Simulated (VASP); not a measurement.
# Ni (P6_3/mmc) in VASP: further runs

The runs below take Ni through single point, with r2SCAN.

All numbers are computed with VASP 6.6.1; they aren't measurements. Logs are shortened: lines on timing, memory, paths and dates and some standing lists are left out, and cuts for length are marked.

## (1) The cell of the first run

It takes space group P6_3/mmc (No. 194, hexagonal). The conventional cell has a = 2.449 Å, b = 2.449 Å, c = 8.032 Å, α = 90.00°, β = 90.00°, γ = 120.00°. Ni (site symmetry -3m) has 12 Ni at 2.45 to 2.46 Å within 3.2 Å. Within 3.2 Å of Ni (site symmetry -6m2) lie 12 Ni at 2.45 to 2.46 Å.

## (2) Single point, r2SCAN

Contents of POSCAR:

```
Ni
1.0
    2.4489071636      0.0000000000      0.0000000000
   -1.2244535818      2.1208158152      0.0000000000
    0.0000000000      0.0000000000      8.0322887075
Ni
4
Direct
    1.0000000000      0.0000000000      0.0000000000
    1.0000000000      0.0000000000      0.5000000000
    0.3333333333      0.6666666667      0.2500000000
    0.6666666667      0.3333333333      0.7500000000
```

Contents of INCAR.step1:

```
SYSTEM = Ni
ALGO = Normal
EDIFF = 1E-4
ENCUT = 520
GGA = PE
ISMEAR = -1
LASPH = .TRUE.
LCHARG = .FALSE.
LREAL = .FALSE.
LWAVE = .TRUE.
NBANDS = 28
NELM = 60
PREC = Accurate
SIGMA = 0.1
```

Contents of INCAR.step2:

```
SYSTEM = Ni
ALGO = Normal
EDIFF = 1E-6
ENCUT = 520
ISIF = 2
ISMEAR = -1
ISTART = 1
LASPH = .TRUE.
LCHARG = .TRUE.
LELF = .TRUE.
LMIXTAU = .TRUE.
LREAL = .FALSE.
LVHAR = .TRUE.
LWAVE = .FALSE.
METAGGA = R2SCAN
NBANDS = 28
NELM = 60
PREC = Accurate
SIGMA = 0.1
```

Contents of KPOINTS:

```
k-points
0
G
  14 14 4
  0 0 0
```

Potentials or basis: VASP PAW PBE potentials, release 64 (Ni).

Launch:

```
cat potpaw_PBE.64/Ni/POTCAR > POTCAR
cp INCAR.step1 INCAR
mpirun -np 1 vasp_std > vasp.out
cp INCAR.step2 INCAR
mpirun -np 1 vasp_std > vasp.out
```

OUTCAR:

```text
SYSTEM = Ni
   EDIFF = 1E-6
   ENCUT = 520
   ISIF = 2
   ISMEAR = -1
   ISTART = 1
   LASPH = .TRUE.
   LREAL = .FALSE.
   METAGGA = R2SCAN
   NELM = 60
   PREC = Accurate

 ion  position               nearest neighbor table
   1  0.000  0.000  0.000-   3 2.46   4 2.46   4 2.46   3 2.46   4 2.46   3 2.46
   2  0.000  0.000  0.500-   3 2.46   4 2.46   4 2.46   3 2.46   4 2.46   3 2.46
   3  0.333  0.667  0.250-   1 2.46   2 2.46   1 2.46   2 2.46   1 2.46   2 2.46
   4  0.667  0.333  0.750-   1 2.46   2 2.46   1 2.46   2 2.46   1 2.46   2 2.46

  LATTYP: Found a hexagonal cell.
 ALAT       =     2.4489071636
 C/A-ratio  =     3.2799482262

  Lattice vectors:

 A1 = (   2.4489071636,   0.0000000000,   0.0000000000)
 A2 = (  -1.2244535818,   2.1208158152,   0.0000000000)
 A3 = (   0.0000000000,   0.0000000000,   8.0322887075)

Analysis of symmetry for initial positions (statically):
=====================================================================
 Subroutine PRICEL returns:
 Original cell was already a primitive cell.

 Routine SETGRP: Setting up the symmetry group for a
 hexagonal supercell.

 Subroutine GETGRP returns: Found 24 space group operations
 (whereof 12 operations were pure point group operations)
 out of a pool of 24 trial point group operations.

The static configuration has the point symmetry D_3d.
 The point group associated with its full space group is D_6h.

Analysis of symmetry for dynamics (positions and initial velocities):
=====================================================================
 Subroutine PRICEL returns:
 Original cell was already a primitive cell.

 Routine SETGRP: Setting up the symmetry group for a
 hexagonal supercell.

 Subroutine GETGRP returns: Found 24 space group operations
 (whereof 12 operations were pure point group operations)
 out of a pool of 24 trial point group operations.

The dynamic configuration has the point symmetry D_3d.
 The point group associated with its full space group is D_6h.

 Subroutine INISYM returns: Found 24 space group operations
 (whereof 12 operations are pure point group operations),
 and found     1 'primitive' translations

----------------------------------------------------------------------------------------

                                     Primitive cell

  volume of cell :      41.7171

  direct lattice vectors                    reciprocal lattice vectors
     2.448907164  0.000000000  0.000000000     0.408345410  0.235758332  0.000000000
    -1.224453582  2.120815815  0.000000000     0.000000000  0.471516665  0.000000000
[... 90 lines left out ...]
   LREAL  =      F    real-space projection
   EDIFFG = 0.1E-04   stopping-criterion for IOM
   NSW    =      0    number of steps for IOM
   IBRION =     -1    ionic relax: 0-MD 1-quasi-New 2-CG
   NFREE  =      0    steps in history (QN), initial steepest desc. (CG)
   ISIF   =      2    stress and relaxation
   ISYM   =      2    0-nonsym 1-usesym 2-fastsym
   POTIM  = 0.5000    time-step for ionic-motion
   TEBEG  =    0.0;   TEEND  =   0.0 temperature during run
   PSTRESS=    0.0 pullay stress
   NELECT =      40.0000    total number of electrons
   NUPDOWN=      -1.0000    fix difference up-down
   EMIN   =  10.00;   EMAX   =-10.00  energy-range for DOS
   EFERMI =   0.00;   METHOD = LEGACY
   ISMEAR =    -1;   SIGMA  =   0.10  broadening in eV -4-tet -1-fermi 0-gaus
   EFERMI_NEDOS =   21; number of points for ismear=-14 and -15
   IALGO  =     38    algorithm
   IMIX   =      4    mixing-type and parameters
     AMIX     =   0.40;   BMIX     =  1.00
     AMIX_MAG =   1.60;   BMIX_MAG =  1.00
  volume/ion in A,a.u.               =      10.43        70.38
  Fermi-wavevector in a.u.,A,eV,Ry     =   1.614321  3.050625 35.457233  2.606033
  Thomas-Fermi vector in A             =   2.709249
   LORBIT       =      0    0 simple, 1 ext, 2 COOP (PROOUT), +10 PAW based schemes
   METAGGA = R2SCAN    functional components
   LHFCALC =     F    Hartree Fock is set to
   AEXX    =    0.0000 exact exchange contribution
   IVDW    =     0    specifies the selected vdW correction
   LEPSILON=     F    determine dielectric tensor
   LRPA    =     F    only Hartree local field effects (RPA)
 non-spin polarized calculation
  energy-cutoff  :      520.00
  volume of cell :       41.72
 maximum number of plane-waves:      1151
   NGX =  9   NGY =  9   NGZ = 29

 number of electron      39.9999971 magnetization

 Free energy of the ion-electron system (eV)
  ---------------------------------------------------
  ext. energy  EPLUGINS =         0.00000000
  ---------------------------------------------------
  free energy    TOTEN  =       -47.44478997 eV

  energy without entropy =      -47.10586059  energy(sigma->0) =      -47.27532528

 E-fermi :   9.6037     XC(G=0): -14.6440

 val. band max:        9.6006021943   @ k =   0.2143   0.2143   0.2500
 cond. band min:       9.6077097281   @ k =   0.2857   0.2857   0.2500
 fundamental gap:      0.0071075338
 Fermi energy:         9.6036875283

 k-point     1 :       0.0000    0.0000    0.0000
  band No.  band energies     occupation
      1       0.1170      2.00000
      2       2.5050      2.00000
      3       2.5054      2.00000
      4       4.7922      2.00000
      5       7.1566      2.00000
      6       7.1865      2.00000
[... 733 lines left out ...]
     27      18.0805      0.00000
     28      19.3698      0.00000

 [... further k-points ...]

------------------------ aborting loop because EDIFF is reached ----------------------------------------

  FORCE on cell =-STRESS in cart. coord.  units (eV):
  Direction    XX          YY          ZZ          XY          YZ          ZX
  --------------------------------------------------------------------------------------
  -------------------------------------------------------------------------------------
  Total        0.1609568      0.1609568      0.1521167      0.0000000     -0.0000000      0.0000000
  in kB        6.1816630      6.1816630      5.8421519      0.0000000     -0.0000000      0.0000000
  external PRESSURE =       6.0684926 kB  Pullay stress =       0.0000000 kB

 VOLUME and BASIS-vectors are now :
 -----------------------------------------------------------------------------
  energy-cutoff  :      520.00
  volume of cell :       41.72
      direct lattice vectors                 reciprocal lattice vectors
     2.448907164  0.000000000  0.000000000     0.408345410  0.235758332  0.000000000
    -1.224453582  2.120815815  0.000000000     0.000000000  0.471516665  0.000000000
     0.000000000  0.000000000  8.032288707     0.000000000  0.000000000  0.124497517

 POSITION                                       TOTAL-FORCE (eV/Angst)
 -----------------------------------------------------------------------------------
      0.00000      0.00000      0.00000         0.000000      0.000000     -0.000000
      0.00000      0.00000      4.01614         0.000000      0.000000     -0.000000
     -0.00000      1.41388      2.00807         0.000000     -0.000000      0.000000
      1.22445      0.70694      6.02422        -0.000000      0.000000     -0.000000
 -----------------------------------------------------------------------------------
    total drift:                                0.000000     -0.000000      0.000000

  FREE ENERGIE OF THE ION-ELECTRON SYSTEM (eV)
  ---------------------------------------------------
  free  energy   TOTEN  =       -47.4447899722 eV

  energy  without entropy=      -47.1058605854  energy(sigma->0) =      -47.27532528
```

OUTCAR.step1:

```text
SYSTEM = Ni
   EDIFF = 1E-4
   ENCUT = 520
   GGA = PE
   ISMEAR = -1
   LASPH = .TRUE.
   LREAL = .FALSE.
   NELM = 60
[... 972 lines left out ...]
      0.00000      0.00000      4.01614        -0.000000      0.000000     -0.000000
     -0.00000      1.41388      2.00807         0.000000      0.000000      0.000000
      1.22445      0.70694      6.02422        -0.000000     -0.000000      0.000000
 -----------------------------------------------------------------------------------
    total drift:                                0.000000     -0.000000      0.000000

  FREE ENERGIE OF THE ION-ELECTRON SYSTEM (eV)
  ---------------------------------------------------
  free  energy   TOTEN  =       -21.7737770984 eV

  energy  without entropy=      -21.4234370114  energy(sigma->0) =      -21.59860705
```

Wall time 3.6 min (1 thread of Intel Xeon Platinum 8375C at 2.90GHz (Ice Lake), shared host); peak memory 0.19 GiB.

Results:

```
Free energy            : -47.4448 eV
Pressure               : 0.6 GPa
Band gap on the k mesh : zero (band 20 reaches 9.74 eV, above the bottom of band 21 at 9.09 eV)
```

Levels at points of the mesh, in eV from the Fermi level:
```tsv
k point	band 16	band 17	band 18	band 19	band 20	band 21	band 22	band 23	band 24	band 25
(0.00, 0.00, 0.00)	-1.10	-1.10	-0.76	-0.76	-0.50	-0.50	-0.30	-0.11	-0.11	6.59
(0.50, 0.00, 0.00)	-0.01	0.02	0.10	0.11	0.14	0.40	1.54	2.83	3.44	7.46
(0.00, 0.00, 0.50)	-1.77	-0.93	-0.93	-0.93	-0.93	-0.28	-0.28	-0.28	-0.28	9.71
(0.50, 0.00, 0.50)	-0.39	-0.02	-0.02	0.09	0.09	1.59	1.59	3.12	3.12	7.82
```

Caveat: the PAW data sets were made with another functional, which shifts forces and pressure a little; the run has no spin polarisation.

## (3) Single point, r2SCAN, collinear spin, ferromagnetic start (volume scaled by 0.88)

Contents of POSCAR:

```
Ni
1.0
    2.3558606824      0.0000000000      0.0000000000
   -1.1779303412      2.0402351987      0.0000000000
    0.0000000000      0.0000000000      7.7262496480
Ni
4
Direct
    1.0000000000      0.0000000000      1.0000000000
    1.0000000000      0.0000000000      0.5000000000
    0.3333333333      0.6666666667      0.2500000000
    0.6666666667      0.3333333333      0.7500000000
```

Contents of INCAR.step1:

```
SYSTEM = Ni
PREC = Accurate ; ENCUT = 520
ISMEAR = -1 ; SIGMA = 0.05
LREAL = .FALSE. ; LASPH = .TRUE.
NELM = 150 ; ISPIN = 2
MAGMOM = -0.804 -0.804 -0.777 -0.777 ; LMAXMIX = 4
NBANDS = 32 ; GGA = PE
ALGO = Normal ; EDIFF = 1E-4
LWAVE = .TRUE. ; LCHARG = .FALSE.
```

Contents of INCAR.step2:

```
SYSTEM = Ni
PREC = Accurate ; ENCUT = 520
EDIFF = 1E-7 ; ISMEAR = -1
SIGMA = 0.05 ; LREAL = .FALSE.
LASPH = .TRUE. ; NELM = 150
ALGO = Normal ; ISIF = 2
LWAVE = .FALSE. ; LCHARG = .FALSE.
ISPIN = 2 ; MAGMOM = -0.804 -0.804 -0.777 -0.777
LORBIT = 11 ; LMAXMIX = 4
METAGGA = R2SCAN ; LMIXTAU = .TRUE.
NBANDS = 32 ; ISTART = 1
```

Contents of KPOINTS:

```
Automatic mesh
0
G
  16 16 5
  0 0 0
```

Potentials or basis: VASP PAW PBE potentials, release 64 (Ni).

Launch:

```
cat potpaw_PBE.64/Ni/POTCAR > POTCAR
cp INCAR.step1 INCAR
mpirun -np 1 vasp_std > vasp.out
cp INCAR.step2 INCAR
mpirun -np 1 vasp_std > vasp.out
```

It took 8.7 min on 1 thread of Intel Xeon 6975P-C (Granite Rapids), shared host; peak memory 0.27 GiB.

The run converged. Its results:

| Property | Result |
| --- | --- |
| Free energy | -47.2025 eV |
| Pressure | 37.2 GPa |
| Net moment | -2.59 μB per cell |
| Site moments | Ni -0.65 μB |
| Valence electrons inside the program's atomic spheres | Ni 9.68 |

Stress tensor (GPa, compression positive):
```
37.18  0.00  0.00
 0.00 37.18  0.00
 0.00  0.00 37.29
```

Levels at points of the mesh, in eV from the Fermi level:
Spin up:
| k point | band 15 | band 16 | band 17 | band 18 | band 19 | band 20 | band 21 | band 22 |
| --- | --- | --- | --- | --- | --- | --- | --- | --- |
| (0.00, 0.00, 0.00) | -1.84 | -1.25 | -1.25 | -0.93 | -0.81 | -0.81 | -0.38 | -0.38 |
| (0.50, 0.00, 0.00) | 0.02 | 0.17 | 0.21 | 0.31 | 0.42 | 0.50 | 0.57 | 1.14 |
Spin down:
```tsv
k point	band 17	band 18	band 19	band 20	band 21	band 22	band 23	band 24	band 25	band 26
(0.00, 0.00, 0.00)	-1.99	-1.65	-1.65	-1.39	-1.39	-0.97	-0.97	-0.73	6.91	16.48
(0.50, 0.00, 0.00)	-0.84	-0.83	-0.81	-0.78	-0.05	1.28	2.64	3.32	7.85	7.87
```

Caveat: the cell differs from its parent crystal (volume scaled by 0.88); the PAW data sets were made with another functional, which shifts forces and pressure a little.

## (4) Single point, r2SCAN, collinear spin, ferromagnetic start

This run uses another cell than the first one, of 10.55 Å³/atom, 1.012 times its volume.

Contents of POSCAR:

```
Ni
1.0
    2.4584192556      0.0000000000      0.0000000000
   -1.2292096278      2.1290535285      0.0000000000
    0.0000000000      0.0000000000      8.0625990897
Ni
4
Direct
    0.0000000000      1.0000000000      1.0000000000
    0.0000000000      0.0000000000      0.5000000000
    0.3333333333      0.6666666667      0.2500000000
    0.6666666667      0.3333333333      0.7500000000
```

INCAR.step1: that of step 3 with these lines changed.

```diff
@@ -5,3 +5,3 @@
 NELM = 150 ; ISPIN = 2
-MAGMOM = -0.804 -0.804 -0.777 -0.777 ; LMAXMIX = 4
+MAGMOM = 0.8 0.8 0.8 0.8 ; LMAXMIX = 4
 NBANDS = 32 ; GGA = PE
```

Contents of INCAR.step2:

```
SYSTEM = Ni
PREC = Accurate ; ENCUT = 520
EDIFF = 1E-6 ; ISMEAR = -1
SIGMA = 0.05 ; LREAL = .FALSE.
LASPH = .TRUE. ; NELM = 150
ALGO = Normal ; ISIF = 2
LWAVE = .FALSE. ; LCHARG = .TRUE.
ISPIN = 2 ; MAGMOM = 0.8 0.8 0.8 0.8
LORBIT = 11 ; LMAXMIX = 4
METAGGA = R2SCAN ; LMIXTAU = .TRUE.
LELF = .TRUE. ; LVHAR = .TRUE.
NBANDS = 32 ; ISTART = 1
```

Contents of KPOINTS:

```
regular mesh
0
G
  14 14 4
  0 0 0
```

Launch:

```
cat potpaw_PBE.64/Ni/POTCAR > POTCAR
cp INCAR.step1 INCAR
mpirun -np 1 vasp_std > vasp.out
cp INCAR.step2 INCAR
mpirun -np 1 vasp_std > vasp.out
```

Wall time 25 min (1 thread of Oxide Virtual Turin-like, shared host); peak memory 0.23 GiB.

The run converged. Its results:

```
Free energy                                           : -47.7307 eV
Pressure                                              : 0.4 GPa
Net moment                                            : 2.96 μB per cell
Site moments                                          : Ni +0.77, +0.75 μB
Valence electrons inside the program's atomic spheres : Ni 9.40, 9.41
```

Levels at points of the mesh, in eV from the Fermi level:
Spin up:
```csv
k point,band 20,band 21,band 22,band 23,band 24,band 25
"(0.00, 0.00, 0.00)",-1.47,-1.47,-1.10,-1.10,-0.49,5.84
"(0.50, 0.00, 0.00)",-0.93,0.06,1.27,2.23,2.87,6.75
"(0.00, 0.00, 0.50)",-1.76,-1.24,-1.24,-1.24,-1.24,9.09
"(0.50, 0.00, 0.50)",-0.94,0.99,0.99,2.60,2.60,7.17
```
Spin down:
```tsv
k point	band 15	band 16	band 17	band 18	band 19	band 20	band 21	band 22
(0.00, 0.00, 0.00)	-1.46	-1.04	-1.04	-0.71	-0.67	-0.67	-0.20	-0.20
(0.50, 0.00, 0.00)	0.08	0.16	0.23	0.32	0.43	0.55	0.60	1.10
(0.00, 0.00, 0.50)	-1.57	-1.57	-0.84	-0.84	-0.84	-0.84	0.02	0.02
(0.50, 0.00, 0.50)	-0.34	-0.34	0.28	0.28	0.46	0.46	1.53	1.53
```

Caveat: the PAW data sets were made with another functional, which shifts forces and pressure a little.

## (5) Summary

| spin | cell | k mesh | smearing | gap on the mesh (eV) | pressure (GPa) | moment (μB) |
| --- | --- | --- | --- | --- | --- | --- |
| off | a = 2.449, b = 2.449, c = 8.032 Å, angles 90.0, 90.0, 120.0°, 4 atoms | 14 × 14 × 4 | fermi-dirac 0.1 eV | none | 0.6 | - |
| collinear, ferromagnetic start | a = 2.356, b = 2.356, c = 7.726 Å, angles 90.0, 90.0, 120.0°, 4 atoms | 16 × 16 × 5 | fermi-dirac 0.05 eV | none | 37.2 | 2.59 |
| collinear, ferromagnetic start | a = 2.458, b = 2.458, c = 8.063 Å, angles 90.0, 90.0, 120.0°, 4 atoms | 14 × 14 × 4 | fermi-dirac 0.05 eV | none | 0.4 | 2.96 |

Alike in all rows: task single point; level r2SCAN; potentials or basis VASP PAW PBE potentials, release 64 (Ni); cutoff (eV) 520.

Caveats: the PAW data sets were made with another functional, which shifts forces and pressure a little.

Absolute energies hang on the potentials; compare differences alone.
